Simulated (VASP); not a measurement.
# TiO2 (C2/c) in VASP: further runs

Runs on TiO2. Level: PBE. Tasks: single point.

All numbers are computed with VASP 6.6.1; they aren't measurements. Logs are shortened: lines on timing, memory, paths and dates and some standing lists are left out, and cuts for length are marked.

## (1) The cell of the first run

The structure is monoclinic, space group C2/c (No. 15). Conventional cell: a = 5.373 Å, b = 5.373 Å, c = 5.520 Å, α = 90.00°, β = 118.52°, γ = 90.00°. Ti (site symmetry 2) has 6 O at 1.94 to 2.00 Å within 2.6 Å. O (site symmetry 1) has 3 Ti at 1.94 to 2.00 Å and 2 O at 2.47 Å within 2.6 Å.

## (2) Single point, PBE

File INCAR:

```
PREC = Accurate ; ENCUT = 600
EDIFF = 1E-6 ; ISMEAR = 0
SIGMA = 0.02 ; LREAL = False
LASPH = True ; NELM = 120
ALGO = Normal ; ISIF = 2
LWAVE = False ; LCHARG = False
GGA = PE ; NBANDS = 60
GGA_COMPAT = False
```

File KPOINTS:

```
regular mesh
0
Gamma
  6 6 6
```

File POSCAR:

```
TiO2
1.0
    5.3725687869      0.0000000000      0.0000000000
    0.0000000000      5.3725608194      0.0000000000
   -2.6358385492      0.0000000000      4.8495695209
Ti O
4 8
Direct
    0.5000000000      0.3734158951      0.2500000000
    0.5000000000      0.6265841049      0.7500000000
    0.0000000000      0.8734158951      0.2500000000
    0.0000000000      0.1265841049      0.7500000000
    0.2072833941      0.8771204097      0.6629096698
    0.7927166059      0.1228795903      0.3370903302
    0.7927166059      0.8771204097      0.8370903302
    0.2072833941      0.1228795903      0.1629096698
    0.7072833941      0.3771204097      0.6629096698
    0.2927166059      0.6228795903      0.3370903302
    0.2927166059      0.3771204097      0.8370903302
    0.7072833941      0.6228795903      0.1629096698
```

Potentials or basis: VASP PAW PBE potentials, release 64 (Ti_sv, O).

Launch:

```bash
$ cat potpaw_PBE.64/Ti_sv/POTCAR potpaw_PBE.64/O/POTCAR > POTCAR
$ mpirun -np 1 vasp_std > vasp.out
```

OUTCAR:

```text
PREC = Accurate
   ENCUT = 600
   EDIFF = 1E-6
   ISMEAR = 0
   LREAL = False
   LASPH = True
   NELM = 120
   ISIF = 2
   GGA = PE

 ion  position               nearest neighbor table
   1  0.500  0.373  0.250-  10 1.94  12 1.94   6 1.95   8 1.95  11 2.00   9 2.00
   2  0.500  0.627  0.750-   9 1.94  11 1.94   5 1.95   7 1.95  10 2.00  12 2.00
   3  0.000  0.873  0.250-   6 1.94   8 1.94  10 1.95  12 1.95   7 2.00   5 2.00
   4  0.000  0.127  0.750-   5 1.94   7 1.94   9 1.95  11 1.95   6 2.00   8 2.00
   5  0.207  0.877  0.663-   4 1.94   2 1.95   3 2.00
   6  0.793  0.123  0.337-   3 1.94   1 1.95   4 2.00
   7  0.793  0.877  0.837-   4 1.94   2 1.95   3 2.00
   8  0.207  0.123  0.163-   3 1.94   1 1.95   4 2.00
   9  0.707  0.377  0.663-   2 1.94   4 1.95   1 2.00
  10  0.293  0.623  0.337-   1 1.94   3 1.95   2 2.00
  11  0.293  0.377  0.837-   2 1.94   4 1.95   1 2.00
  12  0.707  0.623  0.163-   1 1.94   3 1.95   2 2.00

  LATTYP: Found a simple monoclinic cell.
 ALAT       =     5.3725687869
 B/A-ratio  =     0.9999985170
 C/A-ratio  =     1.0273667740
 COS(beta)  =    -0.4775417037

  Lattice vectors:

 A1 = (   5.3725687869,   0.0000000000,   0.0000000000)
 A2 = (   0.0000000000,   5.3725608194,   0.0000000000)
 A3 = (  -2.6358385492,   0.0000000000,   4.8495695209)

Analysis of symmetry for initial positions (statically):
=====================================================================
 Subroutine PRICEL returns following result:

  LATTYP: Found a base centered monoclinic cell.
 ALAT       =     5.3725687869
 B/A-ratio  =     0.9999985170
 C/A-ratio  =     1.0273667740
 COS(beta)  =    -0.4775417037

  Lattice vectors:

 A1 = (   2.6862843934,  -2.6862804097,   0.0000000000)
 A2 = (   2.6862843934,   2.6862804097,   0.0000000000)
 A3 = (  -2.6358385492,   0.0000000000,   4.8495695209)

   2 primitive cells build up your supercell.

 Routine SETGRP: Setting up the symmetry group for a
 simple monoclinic supercell.

 Subroutine GETGRP returns: Found  4 space group operations
 (whereof  2 operations were pure point group operations)
 out of a pool of  4 trial point group operations.

The static configuration has the point symmetry S_2 .
 The point group associated with its full space group is C_2h.

Analysis of symmetry for dynamics (positions and initial velocities):
=====================================================================
 Subroutine PRICEL returns following result:

  LATTYP: Found a base centered monoclinic cell.
 ALAT       =     5.3725687869
 B/A-ratio  =     0.9999985170
 C/A-ratio  =     1.0273667740
 COS(beta)  =    -0.4775417037

  Lattice vectors:

 A1 = (   2.6862843934,  -2.6862804097,   0.0000000000)
 A2 = (   2.6862843934,   2.6862804097,   0.0000000000)
 A3 = (  -2.6358385492,   0.0000000000,   4.8495695209)

   2 primitive cells build up your supercell.

 Routine SETGRP: Setting up the symmetry group for a
 simple monoclinic supercell.

 Subroutine GETGRP returns: Found  4 space group operations
 (whereof  2 operations were pure point group operations)
 out of a pool of  4 trial point group operations.

The dynamic configuration has the point symmetry S_2 .
 The point group associated with its full space group is C_2h.

 Subroutine INISYM returns: Found  4 space group operations
 (whereof  2 operations are pure point group operations),
 and found     2 'primitive' translations

----------------------------------------------------------------------------------------

                                     Primitive cell

  volume of cell :      69.9901

  direct lattice vectors                    reciprocal lattice vectors
     2.686284393 -2.686280410  0.000000000     0.186130702 -0.186130978  0.101165779
     2.686284393  2.686280410  0.000000000     0.186130702  0.186130978  0.101165779
    -2.635838549  0.000000000  4.849569521     0.000000000  0.000000000  0.206203869

  length of vectors
     3.798977005  3.798977005  5.519598663     0.281999812  0.281999812  0.206203869

  position of ions in fractional coordinates (direct lattice)
     0.126584105  0.873415895  0.250000000
     0.873415895  0.126584105  0.750000000
     0.330162984  0.084403804  0.662909670
     0.669837016  0.915596196  0.337090330
     0.915596196  0.669837016  0.837090330
     0.084403804  0.330162984  0.162909670

  ion indices of the primitive-cell ions
   primitive index   ion index
                 1           1
                 2           2
                 3           9
                 4          10
                 5          11
                 6          12

----------------------------------------------------------------------------------------

 KPOINTS: regular mesh

Automatic generation of k-mesh.
 Grid dimensions read from file:
 generate k-points for:    6    6    6

 Generating k-lattice:

  Cartesian coordinates                     Fractional coordinates (reciprocal lattice)
     0.031021784  0.000000000  0.016860963     0.166666667  0.000000000  0.000000000
     0.000000000  0.031021830  0.000000000     0.000000000  0.166666667  0.000000000
     0.000000000  0.000000000  0.034367312     0.000000000  0.000000000  0.166666667

  Length of vectors
     0.035307834  0.031021830  0.034367312

  Shift w.r.t. Gamma in fractional coordinates (k-lattice)
     0.000000000  0.000000000  0.000000000

 Subroutine IBZKPT returns following result:
 ===========================================

 Found     80 irreducible k-points:

 Following reciprocal coordinates:
            Coordinates               Weight
  0.000000  0.000000  0.000000      1.000000
  0.166667  0.000000 -0.000000      2.000000
  0.333333  0.000000  0.000000      2.000000
  0.500000  0.000000  0.000000      1.000000
  0.000000  0.166667  0.000000      2.000000
  0.166667  0.166667 -0.000000      4.000000
[... 16 lines left out ...]
  0.000000  0.166667  0.166667      4.000000
  0.166667  0.166667  0.166667      4.000000
 [... further k-points ...]
   k-points           NKPTS =     80   k-points in BZ     NKDIM =     80   number of bands    NBANDS=     60
   number of dos      NEDOS =    301   number of ions     NIONS =     12
   total plane-waves  NPLWV = 110592
   dimension x,y,z NGX =    48 NGY =   48 NGZ =   48
   dimension x,y,z NGXF=    96 NGYF=   96 NGZF=   96
   ions per type =               4   8
   NGX,Y,Z   is equivalent  to a cutoff of  14.85, 14.85, 14.46 a.u.
   NGXF,Y,Z  is equivalent  to a cutoff of  29.71, 29.71, 28.91 a.u.
 SYSTEM =  unknown system
   PREC   = accura    normal or accurate (medium, high low for compatibility)
   ISTART =      0    job   : 0-new  1-cont  2-samecut
   ICHARG =      2    charge: 1-file 2-atom 10-const
   ISPIN  =      1    spin polarized calculation?
   LNONCOLLINEAR =      F non collinear calculations
   LSORBIT =      F    spin-orbit coupling
   LASPH  =      T    aspherical Exc in radial PAW
   ENCUT  =  600.0 eV  44.10 Ry    6.64 a.u.  10.73 10.73 11.02*2*pi/ulx,y,z
   NELM   =    120;   NELMIN=  2; NELMDL= -5     # of ELM steps
   EDIFF  = 0.1E-05   stopping-criterion for ELM
   LREAL  =      F    real-space projection
   EDIFFG = 0.1E-04   stopping-criterion for IOM
   NSW    =      0    number of steps for IOM
   IBRION =     -1    ionic relax: 0-MD 1-quasi-New 2-CG
   NFREE  =      0    steps in history (QN), initial steepest desc. (CG)
   ISIF   =      2    stress and relaxation
   ISYM   =      2    0-nonsym 1-usesym 2-fastsym
   POTIM  = 0.5000    time-step for ionic-motion
   TEBEG  =    0.0;   TEEND  =   0.0 temperature during run
   PSTRESS=    0.0 pullay stress
   NELECT =      96.0000    total number of electrons
   NUPDOWN=      -1.0000    fix difference up-down
   EMIN   =  10.00;   EMAX   =-10.00  energy-range for DOS
   EFERMI =   0.00;   METHOD = LEGACY
   ISMEAR =     0;   SIGMA  =   0.02  broadening in eV -4-tet -1-fermi 0-gaus
   EFERMI_NEDOS =   21; number of points for ismear=-14 and -15
   IALGO  =     38    algorithm
   IMIX   =      4    mixing-type and parameters
     AMIX     =   0.40;   BMIX     =  1.00
     AMIX_MAG =   1.60;   BMIX_MAG =  1.00
  volume/ion in A,a.u.               =      11.67        78.72
  Fermi-wavevector in a.u.,A,eV,Ry     =   1.443698  2.728194 28.358139  2.084264
  Thomas-Fermi vector in A             =   2.562077
   LORBIT       =      0    0 simple, 1 ext, 2 COOP (PROOUT), +10 PAW based schemes
   GGA     = PE    functional components
   LHFCALC =     F    Hartree Fock is set to
   AEXX    =    0.0000 exact exchange contribution
   IVDW    =     0    specifies the selected vdW correction
   LEPSILON=     F    determine dielectric tensor
   LRPA    =     F    only Hartree local field effects (RPA)
 non-spin polarized calculation
 Gauss-broadening in eV      SIGMA  =   0.02
  energy-cutoff  :      600.00
  volume of cell :      139.98
 maximum number of plane-waves:      4704
 NGX is ok and might be reduce to    48

 number of electron      95.9999992 magnetization

 Free energy of the ion-electron system (eV)
  ---------------------------------------------------
  ext. energy  EPLUGINS =         0.00000000
  ---------------------------------------------------
  free energy    TOTEN  =      -107.74442973 eV

  energy without entropy =     -107.74442973  energy(sigma->0) =     -107.74442973

 E-fermi :   3.2376     XC(G=0): -10.5923

 val. band max:        3.1489000390   @ k =   0.0000   0.1667   0.0000
 cond. band min:       5.2546559603   @ k =   0.0000   0.0000   0.0000
 fundamental gap:      2.1057559213
 Fermi energy:         3.2375999781

 k-point     1 :       0.0000    0.0000    0.0000
  band No.  band energies     occupation
      1     -53.3154      2.00000
      2     -53.2860      2.00000
      3     -53.2853      2.00000
      4     -53.2643      2.00000
      5     -29.7444      2.00000
      6     -29.7060      2.00000
[... 1501 lines left out ...]
     59       7.6778      0.00000
     60       7.7315      0.00000

 [... further k-points ...]

------------------------ aborting loop because EDIFF is reached ----------------------------------------

  FORCE on cell =-STRESS in cart. coord.  units (eV):
  Direction    XX          YY          ZZ          XY          YZ          ZX
  --------------------------------------------------------------------------------------
  -------------------------------------------------------------------------------------
  Total        0.3763129      0.3826877      0.4591163      0.0000000      0.0000000     -0.4460766
  in kB        4.3071813      4.3801454      5.2549276      0.0000000      0.0000000     -5.1056788
  external PRESSURE =       4.6474181 kB  Pullay stress =       0.0000000 kB

 VOLUME and BASIS-vectors are now :
 -----------------------------------------------------------------------------
  energy-cutoff  :      600.00
  volume of cell :      139.98
      direct lattice vectors                 reciprocal lattice vectors
     5.372568787  0.000000000  0.000000000     0.186130702  0.000000000  0.101165779
     0.000000000  5.372560819  0.000000000     0.000000000  0.186130978  0.000000000
    -2.635838549  0.000000000  4.849569521     0.000000000  0.000000000  0.206203869

 POSITION                                       TOTAL-FORCE (eV/Angst)
 -----------------------------------------------------------------------------------
      2.02732      2.00620      1.21239         0.000000     -0.009521      0.000000
      0.70941      3.36636      3.63718         0.000000      0.009521      0.000000
     -0.65896      4.69248      1.21239         0.000000     -0.009521      0.000000
     -1.97688      0.68008      3.63718         0.000000      0.009521      0.000000
     -0.63368      4.71238      3.21483         0.003627     -0.003504      0.016226
      3.37041      0.66018      1.63474        -0.003627      0.003504     -0.016226
      2.05249      4.71238      4.05953        -0.003627     -0.003504     -0.016226
      0.68424      0.66018      0.79004         0.003627      0.003504      0.016226
      2.05261      2.02610      3.21483         0.003627     -0.003504      0.016226
      0.68412      3.34646      1.63474        -0.003627      0.003504     -0.016226
     -0.63379      2.02610      4.05953        -0.003627     -0.003504     -0.016226
      3.37053      3.34646      0.79004         0.003627      0.003504      0.016226
 -----------------------------------------------------------------------------------
    total drift:                                0.000000      0.000000     -0.000000

  FREE ENERGIE OF THE ION-ELECTRON SYSTEM (eV)
  ---------------------------------------------------
  free  energy   TOTEN  =      -107.7444297276 eV

  energy  without entropy=     -107.7444297276  energy(sigma->0) =     -107.74442973
```

Wall time 16 min (1 thread of Intel Xeon 8259CL, shared host); peak memory 0.72 GiB.

What came out:

| Property | Result |
| --- | --- |
| Free energy | -107.7444 eV |
| Pressure | 0.5 GPa |
| Largest force | 0.017 eV/Å |
| Band gap on the k mesh | 2.11 eV |

Forces in eV/Å, atoms in the order of the input:
```
Ti   0.000 -0.010  0.000
Ti   0.000  0.010  0.000
Ti   0.000 -0.010  0.000
Ti   0.000  0.010  0.000
O    0.004 -0.004  0.016
O   -0.004  0.004 -0.016
O   -0.004 -0.004 -0.016
O    0.004  0.004  0.016
O    0.004 -0.004  0.016
O   -0.004  0.004 -0.016
O   -0.004 -0.004 -0.016
O    0.004  0.004  0.016
```

Stress tensor (GPa, compression positive):
```
 0.43  0.00 -0.51
 0.00  0.44  0.00
-0.51  0.00  0.53
```

A k mesh can miss the band edges.

## (3) Single point, PBE (shear of c along a, cell held: +3.0 %, then relaxed in part)

File INCAR:

```
PREC     = Accurate       # precision mode
ENCUT    = 520            # plane-wave cutoff, eV
EDIFF    = 1E-6           # SCF threshold, eV
ISMEAR   = 0              # smearing method
SIGMA    = 0.02           # smearing width, eV
LREAL    = False          # projectors in reciprocal space
LASPH    = True           # aspherical terms in the spheres
NELM     = 60             # most SCF steps
ALGO     = Normal         # electronic algorithm
ISIF     = 2              # what is computed and relaxed
LWAVE    = False          # write WAVECAR
LCHARG   = False          # write CHGCAR
GGA      = PE             # functional
NBANDS   = 60             # bands
```

File KPOINTS:

```
Automatic mesh
0
Gamma
  6 6 6
```

File POSCAR:

```
TiO2
1.0
    5.3725687869      0.0000000000      0.0000000000
    0.0000000000      5.3725608194      0.0000000000
   -2.5388471588      0.0000000000      4.8495695209
Ti O
4 8
Direct
    0.5000000000      0.3692564728      0.2500000000
    0.5000000000      0.6307435272      0.7500000000
    0.0000000000      0.8692564728      0.2500000000
    0.0000000000      0.1307435272      0.7500000000
    0.2085797738      0.8809880397      0.6625190255
    0.7914202262      0.1190119603      0.3374809745
    0.7914202262      0.8809880397      0.8374809745
    0.2085797738      0.1190119603      0.1625190255
    0.7085797738      0.3809880397      0.6625190255
    0.2914202262      0.6190119603      0.3374809745
    0.2914202262      0.3809880397      0.8374809745
    0.7085797738      0.6190119603      0.1625190255
```

Potentials or basis: VASP PAW PBE potentials, release 64 (Ti_sv, O).

Launch:

```bash
$ cat potpaw_PBE.64/Ti_sv/POTCAR potpaw_PBE.64/O/POTCAR > POTCAR
$ mpirun -np 1 vasp_std > vasp.out
```

Wall time 7.3 min (1 thread of AMD EPYC 9R45 (Zen 5), shared host); peak memory 0.52 GiB.

It converged, with:

* Free energy: -107.7105 eV
* Pressure: 0.6 GPa
* Largest force: 0.019 eV/Å
* Band gap on the k mesh: 2.11 eV

Forces in eV/Å, atoms in the order of the input:
```
Ti   0.000 -0.011  0.000
Ti   0.000  0.011  0.000
Ti   0.000 -0.011  0.000
Ti   0.000  0.011  0.000
O    0.004 -0.003  0.018
O   -0.004  0.003 -0.018
O   -0.004 -0.003 -0.018
O    0.004  0.003  0.018
O    0.004 -0.003  0.018
O   -0.004  0.003 -0.018
O   -0.004 -0.003 -0.018
O    0.004  0.003  0.018
```

Stress tensor (GPa, compression positive):
```
 0.50  0.00 -1.46
 0.00  0.56  0.00
-1.46  0.00  0.76
```

Levels at points of the mesh, in eV from the valence-band top:
| k point | band 46 | band 47 | band 48 | band 49 | band 50 | band 51 |
| --- | --- | --- | --- | --- | --- | --- |
| (0.00, 0.00, 0.00) | -0.42 | -0.06 | -0.05 | 2.11 | 2.76 | 3.15 |
| (0.50, 0.00, 0.00) | -0.67 | -0.21 | -0.21 | 2.84 | 2.84 | 3.19 |
| (0.00, 0.50, 0.00) | -0.57 | -0.20 | -0.20 | 2.87 | 2.87 | 3.03 |
| (0.50, 0.50, 0.00) | -0.85 | -0.65 | -0.65 | 3.19 | 3.19 | 3.45 |
| (0.00, 0.00, 0.50) | -0.11 | -0.06 | -0.06 | 2.43 | 2.43 | 3.21 |
| (0.50, 0.00, 0.50) | -0.73 | -0.25 | -0.25 | 2.93 | 2.93 | 3.20 |
| (0.00, 0.50, 0.50) | -0.39 | -0.39 | -0.39 | 3.03 | 3.03 | 3.03 |
| (0.50, 0.50, 0.50) | -0.86 | -0.63 | -0.63 | 3.16 | 3.16 | 3.46 |

Caveat: the cell differs from its parent crystal (shear of c along a, cell held: +3.0 %, then relaxed in part). A k mesh can miss the band edges.
